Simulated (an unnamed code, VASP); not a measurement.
**One calculation of MoSe2, two programs**

File INCAR:

```
SYSTEM = MoSe2
PREC = Accurate
ENCUT = 500
EDIFF = 1E-6
ISMEAR = 0
SIGMA = 0.01
LREAL = .FALSE.
LASPH = .TRUE.
NELM = 120
ALGO = Normal
ISIF = 2
LWAVE = .FALSE.
LCHARG = .FALSE.
GGA = CA
NBANDS = 35
GGA_COMPAT = .FALSE.
```

KPOINTS

```
Automatic mesh
0
G
  6 6 2
  0 0 0
```

File POSCAR:

```
MoSe2
1.0
    3.2159586998      0.0000000000      0.0000000000
   -1.6079793499      2.7851019316      0.0000000000
    0.0000000000      0.0000000000     12.7960052850
Mo Se
2 4
Direct
    0.3333333333      0.6666666667      0.2500000000
    0.6666666667      0.3333333333      0.7500000000
    0.3333333333      0.6666666667      0.6195339565
    0.6666666667      0.3333333333      0.1195339565
    0.3333333333      0.6666666667      0.8804660435
    0.6666666667      0.3333333333      0.3804660435
```

Input for the unnamed code:

```yaml
crystal:
  lattice:
    - [3.21595869981, 0.0, 0.0]
    - [-1.6079793499, 2.78510193156, 0.0]
    - [0.0, 0.0, 12.79600528496]
  atoms:
    - { symbol: Mo, position: [0.333333333333, 0.666666666667, 0.25] }
    - { symbol: Mo, position: [0.666666666667, 0.333333333333, 0.75] }
    - { symbol: Se, position: [0.333333333333, 0.666666666667, 0.61953395647] }
    - { symbol: Se, position: [0.666666666667, 0.333333333333, 0.11953395647] }
    - { symbol: Se, position: [0.333333333333, 0.666666666667, 0.88046604353] }
    - { symbol: Se, position: [0.666666666667, 0.333333333333, 0.38046604353] }
kpoints:
  mp_grid: { grid: [6, 6, 2] }
scf:
  occupations: { method: fixed }
  convergence: { dr2_threshold: 1.0e-10 }
hamiltonian:
  xc: lda
  pseudopotentials: { kind: all_electron, lapw: { basis_error: 0.0005 } }
output:
  forces: true
  stress: true
  eigenstates:
    kpoints:
      - [0.0, 0.0, 0.0]
      - [-0.369045105, 0.184522552, 2.0e-09]
      - [-0.184522553, -0.184522552, 2.0e-09]
      - [-0.184522553, 0.369045105, 2.0e-09]
      - [0.0, 0.0, -0.5]
      - [-0.5, 0.0, 0.0]
      - [-0.5, 0.5, 0.0]
      - [0.0, -0.5, 0.0]
      - [-0.5, 0.0, -0.5]
      - [-0.5, 0.5, -0.5]
      - [0.0, -0.5, -0.5]
  eigenvalues: true
```

Change from the starting cell: film at in-plane strain -0.01.

Alike in both runs: task single point; functional LDA; k mesh 6 × 6 × 2; no spin polarisation.

```csv
,VASP,unnamed code
version,VASP 6.6.1,unnamed code
potentials or method,"VASP PAW LDA potentials, release 64 (Mo_sv, Se), cutoff 500 eV","all-electron LAPW, scalar-relativistic"
occupations,"gaussian, width 0.01 eV",fixed
```

|  | VASP | unnamed code | unnamed code less VASP |
| --- | --- | --- | --- |
| gap on the k mesh at the Fermi level (eV) | 0.79 | 0.80 | +0.008 |
| pressure (GPa) | 2.2 | 1.7 | -0.56 |
| traceless stress, the component that is largest in VASP (GPa) | -1.50 | -1.61 | -0.114 |
| rms of the force components (eV/Å) | 0.037 | 0.002 | -0.0348 |

LDA's correlation is that of Perdew and Zunger in VASP and of Perdew and Wang (1992) in the unnamed code. Atom by atom the forces differ by 0.035 eV/Å (rms over components). The unnamed code ran all-electron here, and VASP with PAW potentials.

Time and hardware:

|  | unnamed code | VASP |
| --- | --- | --- |
| wall time | 70 s | not given |
| run on | 1 thread | 1 core |
| processor | Intel Xeon Platinum 8488C (Sapphire Rapids) | Intel Xeon 8259CL |
| launch command | `dft run input.yaml --threads 1 --pin off --max-ram 3072MiB --backend cpu --events-out ev --progress --plain --runs-dir out` | `mpirun -np 1 vasp_std > vasp.out` |

Each time is that of a single run on a shared host, so it is rough. A time includes anything else that the run computed. The unnamed code was a development build. These times show the scale of the cost.
